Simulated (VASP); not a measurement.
Wanted: the native input for a VASP 6.6.1 run.

```
Task                   : single point
Functional             : LDA
Potentials or basis    : VASP PAW LDA potentials, release 64 (Si, Ge_d, C)
Cutoff                 : 520 eV
k mesh                 : 1 × 1 × 1, shifted
Occupations            : fermi-dirac, width 0.01 eV
Spin                   : no spin polarisation
Dipole correction      : no
Further INCAR settings : LREAL = Auto; ALGO = Normal; EDIFF = 1e-06; NBANDS = 88
```

The structure of Si15GeC15 (a cell with a defect) lies in POSCAR:

```
Si15GeC15
1.0
   -4.3797050000      4.3797050000     -4.3797050000
    4.3797050000      4.3797050000      4.3797050000
    4.3797050000     -4.3797050000     -4.3797050000
Si Ge C
15 1 15
Direct
    0.0242070700      0.0277876300      0.7686461500
   -0.0076483300      0.2328735600      0.4774213400
    0.0006888400      0.4911920700      0.2518768800
   -0.0096014600      0.7557256300      0.0239243200
    0.2276759900     -0.0060784500      0.4751563000
    0.2467260600      0.5139446200     -0.0051887100
    0.2498189100      0.7574149600      0.7489948300
    0.4882429100      0.0044326400      0.2520374700
    0.5104145700      0.2503323300     -0.0055226500
    0.4885226800      0.4926479900      0.7435142600
    0.5033197900      0.7622799800      0.5092233800
    0.7525187900     -0.0060073800      0.0243339900
    0.7533994400      0.2531618700      0.7488631800
    0.7585962400      0.5067352600      0.5090344600
    0.7426441200      0.7462957000      0.2595658700
    0.2463657100      0.2497328300      0.1833078200
    0.0040463800      0.2586074700      0.7407469500
    0.0083023300      0.4964818500      0.5024208400
   -0.0184236800      0.7235413100      0.2539192800
    0.2548672500      0.0077990500      0.7400441000
    0.0728518800      0.0748475500      0.2553408900
    0.2568267400      0.5258210700      0.2500832500
    0.2362561800      0.7660539500     -0.0017233600
    0.4925673700      0.0115418300      0.5020928600
    0.5224636700      0.2603107500      0.2496374400
    0.4979121600      0.5016117400      0.0023199400
    0.5035586400      0.7547181800      0.7573588100
    0.7216146800     -0.0136517600      0.2551110600
    0.7626992100      0.2393719700     -0.0017627800
    0.7503945800      0.5064973600      0.7567719700
    0.7594075300      0.7629568200      0.5221358300
```

One way to write it, as run:

INCAR

```
SYSTEM = Si15GeC15
ALGO     = Normal         ! electronic algorithm
EDIFF    = 1E-6           ! SCF threshold, eV
ENCUT    = 520            ! plane-wave cutoff, eV
GGA_COMPAT= .False.      
ISIF     = 2              ! what is computed and relaxed
ISMEAR   = -1             ! smearing method
LASPH    = .True.         ! aspherical terms in the spheres
LCHARG   = .False.        ! write CHGCAR
LREAL    = Auto         
LWAVE    = .False.        ! write WAVECAR
NBANDS   = 88             ! bands
NELM     = 120            ! most SCF steps
PREC     = Accurate       ! precision mode
SIGMA    = 0.01           ! smearing width, eV
```

KPOINTS

```
Automatic mesh
0
Gamma
  1 1 1
  0.25 0.25 0.25
```

Potentials or basis: VASP PAW LDA potentials, release 64 (Si, Ge_d, C).

Run with:

```bash
$ cat potpaw_LDA.64/Si/POTCAR potpaw_LDA.64/Ge_d/POTCAR potpaw_LDA.64/C/POTCAR > POTCAR
$ mpirun -np 1 vasp_std > vasp.out
```

Results of the run:

| Item | Value |
| --- | --- |
| Pressure | -5.8 GPa |
| Largest force | 0.191 eV/Å |
| Band gap on the k mesh | 1.59 eV |

Caveat: the k points lie up to 1.01 Å⁻¹ apart, too coarse for converged energies, forces and pressures.

Wall time 88 s on 1 thread of Intel Xeon 8481C, on a shared host, peak memory 0.33 GiB.
